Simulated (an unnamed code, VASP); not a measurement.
Ti2O in VASP and in the unnamed code

The input POSCAR:

```
Ti2O
1.0
    3.2063198354      0.0000000000      0.0000000000
   -1.6031599177      2.7767544301      0.0000000000
    0.0000000000      0.0000000000      5.2798396673
Ti O
2 1
Direct
    0.6666666667      0.3333333333      0.2707615662
    0.3333333333      0.6666666667      0.7292384338
    0.0000000000      0.0000000000      0.0000000000
```

The input INCAR.step1:

```
SYSTEM = Ti2O
ALGO     = Normal         ! electronic algorithm
EDIFF    = 1E-5           ! SCF threshold, eV
ENCUT    = 660            ! plane-wave cutoff, eV
GGA      = PE             ! functional
GGA_COMPAT= .FALSE.      
ISMEAR   = 0              ! smearing method
LASPH    = .TRUE.         ! aspherical terms in the spheres
LCHARG   = .FALSE.        ! write CHGCAR
LDAU     = .TRUE.         ! DFT+U
LDAUJ    = 0 0          
LDAUL    = 2 -1           ! shell
LDAUTYPE = 2            
LDAUU    = 4 0            ! U, eV
LMAXMIX  = 4              ! l up to which the mixer works
LREAL    = .FALSE.        ! projectors in reciprocal space
LWAVE    = .TRUE.         ! write WAVECAR
NBANDS   = 22             ! bands
NELM     = 200            ! most SCF steps
PREC     = Accurate       ! precision mode
SIGMA    = 0.15           ! smearing width, eV
```

The input INCAR.step2:

```
SYSTEM = Ti2O
ALGO     = Normal         ! electronic algorithm
EDIFF    = 1E-6           ! SCF threshold, eV
ENCUT    = 660            ! plane-wave cutoff, eV
GGA_COMPAT= .FALSE.      
ISIF     = 2              ! what is computed and relaxed
ISMEAR   = 0              ! smearing method
ISTART   = 1            
LASPH    = .TRUE.         ! aspherical terms in the spheres
LCHARG   = .TRUE.         ! write CHGCAR
LDAU     = .TRUE.         ! DFT+U
LDAUJ    = 0 0          
LDAUL    = 2 -1           ! shell
LDAUPRINT= 1            
LDAUTYPE = 2            
LDAUU    = 4 0            ! U, eV
LELF     = .TRUE.         ! ELF
LMAXMIX  = 4              ! l up to which the mixer works
LMIXTAU  = .TRUE.       
LREAL    = .FALSE.        ! projectors in reciprocal space
LVHAR    = .TRUE.       
LWAVE    = .FALSE.        ! write WAVECAR
METAGGA  = R2SCAN         ! meta-GGA
NBANDS   = 22             ! bands
NELM     = 200            ! most SCF steps
PREC     = Accurate       ! precision mode
SIGMA    = 0.15           ! smearing width, eV
```

The input KPOINTS:

```
k-points
0
G
  18 18 10
  0 0 0
```

Input for the unnamed code:

```yaml
crystal:
  lattice:
    - [3.2063198354, 0.0, 0.0]
    - [-1.6031599177, 2.7767544301, 0.0]
    - [0.0, 0.0, 5.2798396673]
  atoms:
    - { symbol: Ti, position: [0.6666666667, 0.3333333333, 0.2707615662] }
    - { symbol: Ti, position: [0.3333333333, 0.6666666667, 0.7292384338] }
    - { symbol: O, position: [0.0, 0.0, 0.0] }
basis:
  ecutwfc: 500
kpoints:
  mp_grid: { grid: [18, 18, 10] }
hamiltonian:
  xc: r2scan
  hubbard: { sites: [{ species: Ti, l: d, u_eff: 4.0 }] }
scf:
  occupations: { method: gaussian, width: 0.15 }
output:
  forces: true
  stress: true
  eigenvalues: true
  write_density: true
  write_potential: true
  elf: true
  volumetric_format: npy
```

Change from the starting cell: strain +0.080 along x and y, +0.080 along z, atoms carried along.

Alike in both runs: task single point; functional r2SCAN; k mesh 18 × 18 × 10; occupations gaussian, width 0.15 eV; no spin polarisation; Hubbard terms Ti d U = 4.0 eV.

|  | VASP | unnamed code |
| --- | --- | --- |
| version | VASP 6.6.1 | unnamed code |
| potentials or method | VASP PAW PBE potentials, release 64 (Ti_sv, O) | scalar-relativistic, plane waves, PAW |
| plane-wave cutoff (eV) | 660 | 500 |
| valence electrons in the cell | 30 | 30 |

```tsv
	VASP	unnamed code	unnamed code less VASP
gap on the k mesh at the Fermi level (eV)	none	none	-
pressure (GPa)	-25.5	-18.9	+6.63
traceless stress, the component that is largest in VASP (GPa)	-0.09	0.08	+0.173
rms of the force components (eV/Å)	0.056	0.687	+0.6310
```

VASP's potentials were made for PBE, not for r2SCAN. The programs project onto different local orbitals, so the same U acts differently, and such runs can settle in different states. Atom by atom the forces differ by 0.631 eV/Å (rms over components). A gap of «none» marks a metal or a gap that the smearing closes. The unnamed code's warnings: filled band counts differ across k points.

Run times:

- unnamed code: 24 s of wall time on 2 threads of an Intel Xeon 6975P-C (Granite Rapids), started by `dft run input.yaml --threads 2 --pin off --max-ram 5120MiB --backend cpu --events-out ev --progress --plain --runs-dir out`.

Each run was timed once on a host shared with other jobs, which can slow it. A time includes anything else that the run computed. The unnamed code was a development build.
